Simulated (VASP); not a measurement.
# YAl2N3 (Cmmm) in VASP: further runs

YAl2N3 is run at these levels: PBE; tasks: single point, relaxation of cell and atoms.

All numbers are computed with VASP 6.6.1; they aren't measurements. Logs are shortened: lines on timing, memory, paths and dates and some standing lists are left out, and cuts for length are marked.

## 1. The cell of the first run

Symmetry: Cmmm, No. 65, orthorhombic system. The conventional cell has a = 4.738 Å, b = 9.571 Å, c = 6.648 Å, α = 90.00°, β = 90.00°, γ = 90.00°. Within 3.1 Å of Y (site symmetry mmm) lie 2 N at 2.37 Å and 6 Al at 2.94 to 3.00 Å. Within 2.5 Å of Al (site symmetry m2m) lie 1 N at 1.85 Å. N (site symmetry 2mm) has 1 N at 1.11 Å within 1.5 Å. N (site symmetry mmm) has 2 Al at 1.85 Å and 2 Y at 2.37 Å within 2.5 Å.

The cell was generated, and may not be a known phase.

## 2. Single point, PBE

Input file INCAR:

```
PREC = Accurate ; ENCUT = 600
EDIFF = 1E-6 ; ISMEAR = 0
SIGMA = 0.15 ; LREAL = False
LASPH = True ; NELM = 120
ALGO = Normal ; ISIF = 2
LWAVE = False ; LCHARG = False
GGA = PE ; NBANDS = 25
GGA_COMPAT = False
```

Input file KPOINTS:

```
regular mesh
0
Gamma
  3 3 2
```

Input file POSCAR:

```
YAl2N3
1.0
    2.3691874220     -4.7855161583      0.0000000000
    2.3691874220      4.7855161583      0.0000000000
    0.0000000000      0.0000000000      6.6479513861
Y Al N
1 2 3
Direct
    0.0000000000      0.0000000000      0.5000000000
    0.6929158755      0.3070841245      0.5000000000
    0.3070841245      0.6929158755      0.5000000000
    0.6167646944      0.6167646944      0.0000000000
    0.3832353056      0.3832353056      0.0000000000
    0.5000000000      0.5000000000      0.5000000000
```

Potentials or basis: VASP PAW PBE potentials, release 64 (Y_sv, Al, N).

Command:

```
cat potpaw_PBE.64/Y_sv/POTCAR potpaw_PBE.64/Al/POTCAR potpaw_PBE.64/N/POTCAR > POTCAR
mpirun -np 1 vasp_std > vasp.out
```

OUTCAR:

```text
PREC = Accurate
   ENCUT = 600
   EDIFF = 1E-6
   ISMEAR = 0
   LREAL = False
   LASPH = True
   NELM = 120
   ISIF = 2
   GGA = PE

 ion  position               nearest neighbor table
   1  0.000  0.000  0.500-   6 2.37   6 2.37   2 2.94   3 2.94   2 3.00   2 3.00   3 3.00   3 3.00

   2  0.693  0.307  0.500-   6 1.85   3 2.61   3 2.61   1 2.94   1 3.00   1 3.00
   3  0.307  0.693  0.500-   6 1.85   2 2.61   2 2.61   1 2.94   1 3.00   1 3.00
   4  0.617  0.617  0.000-   5 1.11
   5  0.383  0.383  0.000-   4 1.11
   6  0.500  0.500  0.500-   2 1.85   3 1.85   1 2.37   1 2.37

  LATTYP: Found a base centered orthorhombic cell.
 ALAT       =     4.7383748440
 B/A-ratio  =     2.0198976720
 C/A-ratio  =     1.4030024228

  Lattice vectors:

 A1 = (   2.3691874220,  -4.7855161583,   0.0000000000)
 A2 = (   2.3691874220,   4.7855161583,   0.0000000000)
 A3 = (   0.0000000000,   0.0000000000,   6.6479513861)

Analysis of symmetry for initial positions (statically):
=====================================================================
 Subroutine PRICEL returns:
 Original cell was already a primitive cell.

 Routine SETGRP: Setting up the symmetry group for a
 base centered orthorhombic supercell.

 Subroutine GETGRP returns: Found  8 space group operations
 (whereof  8 operations were pure point group operations)
 out of a pool of  8 trial point group operations.

The static configuration has the point symmetry D_2h.

Analysis of symmetry for dynamics (positions and initial velocities):
=====================================================================
 Subroutine PRICEL returns:
 Original cell was already a primitive cell.

 Routine SETGRP: Setting up the symmetry group for a
 base centered orthorhombic supercell.

 Subroutine GETGRP returns: Found  8 space group operations
 (whereof  8 operations were pure point group operations)
 out of a pool of  8 trial point group operations.

The dynamic configuration has the point symmetry D_2h.

 Subroutine INISYM returns: Found  8 space group operations
 (whereof  8 operations are pure point group operations),
 and found     1 'primitive' translations

----------------------------------------------------------------------------------------

                                     Primitive cell

  volume of cell :     150.7461

  direct lattice vectors                    reciprocal lattice vectors
     2.369187422 -4.785516158  0.000000000     0.211042822 -0.104481937  0.000000000
     2.369187422  4.785516158  0.000000000     0.211042822  0.104481937  0.000000000
     0.000000000  0.000000000  6.647951386     0.000000000  0.000000000  0.150422279

  length of vectors
     5.339870218  5.339870218  6.647951386     0.235490017  0.235490017  0.150422279

  position of ions in fractional coordinates (direct lattice)
     0.000000000  0.000000000  0.500000000
     0.692915875  0.307084125  0.500000000
     0.307084125  0.692915875  0.500000000
     0.616764694  0.616764694  0.000000000
     0.383235306  0.383235306  0.000000000
     0.500000000  0.500000000  0.500000000

  ion indices of the primitive-cell ions
   primitive index   ion index
                 1           1
                 2           2
                 3           3
                 4           4
                 5           5
                 6           6

----------------------------------------------------------------------------------------

 KPOINTS: regular mesh

Automatic generation of k-mesh.
 Grid dimensions read from file:
 generate k-points for:    3    3    2

 Generating k-lattice:

  Cartesian coordinates                     Fractional coordinates (reciprocal lattice)
     0.070347607 -0.034827312  0.000000000     0.333333333 -0.000000000  0.000000000
     0.070347607  0.034827312  0.000000000    -0.000000000  0.333333333  0.000000000
     0.000000000  0.000000000  0.075211140     0.000000000  0.000000000  0.500000000

  Length of vectors
     0.078496672  0.078496672  0.075211140

  Shift w.r.t. Gamma in fractional coordinates (k-lattice)
     0.000000000  0.000000000  0.000000000

 Subroutine IBZKPT returns following result:
 ===========================================

 Found      8 irreducible k-points:

 Following reciprocal coordinates:
            Coordinates               Weight
  0.000000  0.000000  0.000000      1.000000
  0.333333 -0.000000  0.000000      4.000000
  0.333333  0.333333  0.000000      2.000000
 -0.333333  0.333333  0.000000      2.000000
  0.000000  0.000000  0.500000      1.000000
  0.333333 -0.000000  0.500000      4.000000
  0.333333  0.333333  0.500000      2.000000
 -0.333333  0.333333  0.500000      2.000000
   k-points           NKPTS =      8   k-points in BZ     NKDIM =      8   number of bands    NBANDS=     25
   number of dos      NEDOS =    301   number of ions     NIONS =      6
   total plane-waves  NPLWV = 124416
   dimension x,y,z NGX =    48 NGY =   48 NGZ =   54
   dimension x,y,z NGXF=    96 NGYF=   96 NGZF=  108
   ions per type =               1   2   3
   NGX,Y,Z   is equivalent  to a cutoff of  14.94, 14.94, 13.50 a.u.
   NGXF,Y,Z  is equivalent  to a cutoff of  29.89, 29.89, 27.01 a.u.
 SYSTEM =  unknown system
   PREC   = accura    normal or accurate (medium, high low for compatibility)
   ISTART =      0    job   : 0-new  1-cont  2-samecut
   ICHARG =      2    charge: 1-file 2-atom 10-const
   ISPIN  =      1    spin polarized calculation?
   LNONCOLLINEAR =      F non collinear calculations
   LSORBIT =      F    spin-orbit coupling
   LASPH  =      T    aspherical Exc in radial PAW
   ENCUT  =  600.0 eV  44.10 Ry    6.64 a.u.  10.67 10.67 13.28*2*pi/ulx,y,z
   NELM   =    120;   NELMIN=  2; NELMDL= -5     # of ELM steps
   EDIFF  = 0.1E-05   stopping-criterion for ELM
   LREAL  =      F    real-space projection
   EDIFFG = 0.1E-04   stopping-criterion for IOM
   NSW    =      0    number of steps for IOM
   IBRION =     -1    ionic relax: 0-MD 1-quasi-New 2-CG
   NFREE  =      0    steps in history (QN), initial steepest desc. (CG)
   ISIF   =      2    stress and relaxation
   ISYM   =      2    0-nonsym 1-usesym 2-fastsym
   POTIM  = 0.5000    time-step for ionic-motion
   TEBEG  =    0.0;   TEEND  =   0.0 temperature during run
   PSTRESS=    0.0 pullay stress
   NELECT =      32.0000    total number of electrons
   NUPDOWN=      -1.0000    fix difference up-down
   EMIN   =  10.00;   EMAX   =-10.00  energy-range for DOS
   EFERMI =   0.00;   METHOD = LEGACY
   ISMEAR =     0;   SIGMA  =   0.15  broadening in eV -4-tet -1-fermi 0-gaus
   EFERMI_NEDOS =   21; number of points for ismear=-14 and -15
   IALGO  =     38    algorithm
   IMIX   =      4    mixing-type and parameters
     AMIX     =   0.40;   BMIX     =  1.00
     AMIX_MAG =   1.60;   BMIX_MAG =  1.00
  volume/ion in A,a.u.               =      25.12       169.55
  Fermi-wavevector in a.u.,A,eV,Ry     =   0.976584  1.845476 12.976091  0.953716
  Thomas-Fermi vector in A             =   2.107214
   LORBIT       =      0    0 simple, 1 ext, 2 COOP (PROOUT), +10 PAW based schemes
   GGA     = PE    functional components
   LHFCALC =     F    Hartree Fock is set to
   AEXX    =    0.0000 exact exchange contribution
   IVDW    =     0    specifies the selected vdW correction
   LEPSILON=     F    determine dielectric tensor
   LRPA    =     F    only Hartree local field effects (RPA)
 non-spin polarized calculation
 Gauss-broadening in eV      SIGMA  =   0.15
  energy-cutoff  :      600.00
  volume of cell :      150.75
 maximum number of plane-waves:      5042
 NGX is ok and might be reduce to    42
   NGX = 21   NGY = 21   NGZ = 27

 number of electron      32.0000000 magnetization

 Free energy of the ion-electron system (eV)
  ---------------------------------------------------
  ext. energy  EPLUGINS =         0.00000000
  ---------------------------------------------------
  free energy    TOTEN  =       -39.48611032 eV

  energy without entropy =      -39.45701155  energy(sigma->0) =      -39.47156094

 E-fermi :   2.1297     XC(G=0):  -7.4591

 val. band max:        2.1020163264   @ k =   0.3333  -0.0000   0.0000
 cond. band min:       2.2908576346   @ k =   0.0000   0.0000   0.5000
 fundamental gap:      0.1888413082
 Fermi energy:         2.1297327268

 k-point     1 :       0.0000    0.0000    0.0000
  band No.  band energies     occupation
      1     -41.0566      2.00000
      2     -22.7094      2.00000
      3     -21.2765      2.00000
      4     -21.0475      2.00000
      5     -21.0443      2.00000
      6     -12.8906      2.00000
[... 17 lines left out ...]
     24       6.3913      0.00000
     25       6.5617      0.00000

 k-point     2 :       0.3333   -0.0000    0.0000
  band No.  band energies     occupation
      1     -41.0556      2.00000
      2     -22.7074      2.00000
      3     -21.2740      2.00000
      4     -21.1419      2.00000
      5     -21.0455      2.00000
      6     -12.3784      2.00000
[... 17 lines left out ...]
     24       5.6533      0.00000
     25       6.1387      0.00000

 k-point     3 :       0.3333    0.3333    0.0000
  band No.  band energies     occupation
      1     -41.0555      2.00000
      2     -22.7072      2.00000
      3     -21.2738      2.00000
      4     -21.1423      2.00000
      5     -21.0512      2.00000
      6     -12.3568      2.00000
[... 17 lines left out ...]
     24       5.8100      0.00000
     25       6.5868      0.00000

 k-point     4 :      -0.3333    0.3333    0.0000
  band No.  band energies     occupation
      1     -41.0564      2.00000
      2     -22.7089      2.00000
      3     -21.2760      2.00000
      4     -21.0554      2.00000
      5     -21.0489      2.00000
      6     -12.8521      2.00000
[... 17 lines left out ...]
     24       5.2183      0.00000
     25       5.7840      0.00000

 k-point     5 :       0.0000    0.0000    0.5000
  band No.  band energies     occupation
      1     -41.0566      2.00000
      2     -22.7097      2.00000
      3     -21.2761      2.00000
      4     -21.0475      2.00000
      5     -21.0443      2.00000
      6     -12.8961      2.00000
[... 17 lines left out ...]
     24       6.4393      0.00000
     25       6.4991      0.00000

 k-point     6 :       0.3333   -0.0000    0.5000
  band No.  band energies     occupation
      1     -41.0556      2.00000
      2     -22.7073      2.00000
      3     -21.2740      2.00000
      4     -21.1422      2.00000
      5     -21.0455      2.00000
      6     -12.3839      2.00000
[... 17 lines left out ...]
     24       5.4323      0.00000
     25       6.3128      0.00000

 k-point     7 :       0.3333    0.3333    0.5000
  band No.  band energies     occupation
      1     -41.0555      2.00000
      2     -22.7070      2.00000
      3     -21.2738      2.00000
      4     -21.1426      2.00000
      5     -21.0512      2.00000
      6     -12.3623      2.00000
[... 17 lines left out ...]
     24       5.6595      0.00000
     25       6.9662      0.00000

 k-point     8 :      -0.3333    0.3333    0.5000
  band No.  band energies     occupation
      1     -41.0564      2.00000
      2     -22.7092      2.00000
      3     -21.2756      2.00000
      4     -21.0554      2.00000
      5     -21.0488      2.00000
      6     -12.8574      2.00000
[... 17 lines left out ...]
     24       5.0221      0.00000
     25       7.0706      0.00000

------------------------ aborting loop because EDIFF is reached ----------------------------------------

  FORCE on cell =-STRESS in cart. coord.  units (eV):
  Direction    XX          YY          ZZ          XY          YZ          ZX
  --------------------------------------------------------------------------------------
  -------------------------------------------------------------------------------------
  Total        1.6137910      0.2968343      0.6467677     -0.0000000      0.0000000      0.0000000
  in kB       17.1518838      3.1548492      6.8740532     -0.0000000      0.0000000      0.0000000
  external PRESSURE =       9.0602621 kB  Pullay stress =       0.0000000 kB

 VOLUME and BASIS-vectors are now :
 -----------------------------------------------------------------------------
  energy-cutoff  :      600.00
  volume of cell :      150.75
      direct lattice vectors                 reciprocal lattice vectors
     2.369187422 -4.785516158  0.000000000     0.211042822 -0.104481937  0.000000000
     2.369187422  4.785516158  0.000000000     0.211042822  0.104481937  0.000000000
     0.000000000  0.000000000  6.647951386     0.000000000  0.000000000  0.150422279

 POSITION                                       TOTAL-FORCE (eV/Angst)
 -----------------------------------------------------------------------------------
      0.00000      0.00000      3.32398         0.000000     -0.000000     -0.000000
      2.36919     -1.84640      3.32398         0.000000     -0.024125     -0.000000
      2.36919      1.84640      3.32398         0.000000      0.024125      0.000000
      2.92246      0.00000      0.00000         1.500415     -0.000000     -0.000000
      1.81591      0.00000      0.00000        -1.500415     -0.000000     -0.000000
      2.36919      0.00000      3.32398         0.000000      0.000000     -0.000000
 -----------------------------------------------------------------------------------
    total drift:                               -0.000000      0.000000      0.000000

  FREE ENERGIE OF THE ION-ELECTRON SYSTEM (eV)
  ---------------------------------------------------
  free  energy   TOTEN  =       -39.4861103181 eV

  energy  without entropy=      -39.4570115531  energy(sigma->0) =      -39.47156094
```

Run time: 55 s. Hardware: 1 thread of Intel Xeon (Emerald Rapids), shared host; peak memory 0.37 GiB.

What came out:

```
Free energy            : -39.4861 eV
Pressure               : 0.9 GPa
Largest force          : 1.500 eV/Å
Band gap on the k mesh : zero (bands 16 and 17 overlap by 0.94 eV)
```

Forces on the atoms (eV/Å):
```
Y    0.000  0.000  0.000
Al   0.000 -0.024  0.000
Al   0.000  0.024  0.000
N    1.500  0.000  0.000
N   -1.500  0.000  0.000
N    0.000  0.000  0.000
```

Caveat: the k points lie up to 0.49 Å⁻¹ apart, too coarse for converged energies and pressures of a metal; the standard files for N, O and F lose accuracy on very short bonds; forces of over 1 eV/Å act on the atoms, so gaps and moduli don't describe the material at rest.

## 3. Relaxation of cell and atoms, PBE

This run uses another cell than the first one, of 13.41 Å³/atom.

Input file INCAR:

```
ALGO     = Normal         # electronic algorithm
EDIFF    = 1E-7           # SCF threshold, eV
EDIFFG   = -0.08          # ionic threshold
ENCUT    = 600            # plane-wave cutoff, eV
GGA      = PE             # functional
GGA_COMPAT= F            
IBRION   = 2              # ionic algorithm
ISIF     = 3              # what is computed and relaxed
ISMEAR   = 0              # smearing method
LASPH    = T              # aspherical terms in the spheres
LCHARG   = F              # write CHGCAR
LREAL    = F              # projectors in reciprocal space
LWAVE    = F              # write WAVECAR
NELM     = 120            # most SCF steps
NELMIN   = 4            
NSW      = 36             # ionic steps
PREC     = Accurate       # precision mode
SIGMA    = 0.15           # smearing width, eV
```

Input file KPOINTS:

```
k-points
0
Gamma
  3 3 3
```

Input file POSCAR:

```
YAl2N3
1.0
    2.2845461200     -4.9116457900      0.0000000000
    2.2845461200      4.9116457900      0.0000000000
    0.0000000000      0.0000000000      3.5855009600
Y Al N
1 2 3
Direct
    0.0000000000      0.0000000000      0.0000000000
    0.6595000000      0.3405000000      0.5000000000
    0.3405000000      0.6595000000      0.5000000000
    0.5000000000      0.5000000000      0.0000000000
    0.8568999900      0.1431000100      0.5000000000
    0.1431000100      0.8568999900      0.5000000000
```

Potentials or basis: VASP PAW PBE potentials, release 64 (Y_sv, Al, N).

Command:

```
cat potpaw_PBE.64/Y_sv/POTCAR potpaw_PBE.64/Al/POTCAR potpaw_PBE.64/N/POTCAR > POTCAR
mpirun -np 1 vasp_std > vasp.out
```

Run time: 3.8 min. Hardware: 1 thread of Intel Xeon 8481C, shared host; peak memory 0.29 GiB.

The run converged. Its results:

```
Free energy                           : -44.7765 eV
Relaxed volume                        : 12.23 Å³/atom
Relaxed cell                          : a = 5.278 Å, b = 5.278 Å, c = 3.403 Å, α = 90.00°, β = 90.00°, γ = 129.30°
Space group after relaxing (to 0.1 Å) : Cmmm (No. 65)
Energy gained by relaxing             : 149.9 meV/atom
Ionic steps                           : 11
Pressure after relaxing               : 0.1 GPa
Largest force after relaxing          : 0.019 eV/Å
Band gap on the k mesh                : 0.65 eV (least direct gap 0.83 eV)
```

Forces on the atoms (eV/Å):
```
Y    0.000  0.000  0.000
Al   0.000  0.019  0.000
Al   0.000 -0.019  0.000
N    0.000  0.000  0.000
N    0.000 -0.005  0.000
N    0.000  0.005  0.000
```

Stress tensor (GPa, compression positive):
```
-0.08  0.00  0.00
 0.00  0.14  0.00
 0.00  0.00  0.11
```

The path:
| step | energy change (eV) | largest force (eV/Å) | pressure (GPa) | volume (Å³) |
| --- | --- | --- | --- | --- |
| 1 | 0.0000 | 3.5014 | -9.20 | 80.46 |
| 2 | -0.3696 | 3.6101 | 11.05 | 71.79 |
| 3 | -0.6359 | 1.8417 | 1.05 | 74.88 |
| 4 | -0.8549 | 0.2227 | -0.61 | 74.05 |
| 5 | -0.8549 | 0.2047 | -0.61 | 74.06 |
| 6 | -0.8925 | 0.1031 | 0.23 | 73.45 |
| 7 | -0.8966 | 0.2202 | 0.60 | 73.22 |
| 8 | -0.8967 | 0.2404 | 0.61 | 73.18 |
| 9 | -0.8965 | 0.2205 | -0.76 | 73.59 |
| 10 | -0.8993 | 0.0826 | -0.08 | 73.39 |
| 11 | -0.8997 | 0.0186 | 0.06 | 73.37 |

Final structure:
```
Y Al N
1.0
     2.25984   -4.76983    0.00000
     2.25984    4.76983    0.00000
     0.00000    0.00000    3.40321
Y Al N
1 2 3
Direct
  0.00000 0.00000 0.00000
  0.64855 0.35145 0.50000
  0.35145 0.64855 0.50000
  0.50000 0.50000 0.00000
  0.83890 0.16110 0.50000
  0.16110 0.83890 0.50000
```

Levels at points of the mesh, in eV from the valence-band top:
```tsv
k point	band 14	band 15	band 16	band 17	band 18	band 19
(0.00, 0.00, 0.00)	-1.25	-0.78	-0.18	0.65	2.82	4.77
```

Caveat: the k points lie up to 0.62 Å⁻¹ apart in the final cell; semilocal functionals underestimate gaps, and a narrow one can read as zero. A k mesh can miss the band edges.

The gap in the log of VASP goes by the Fermi energy; the results here count the filled bands.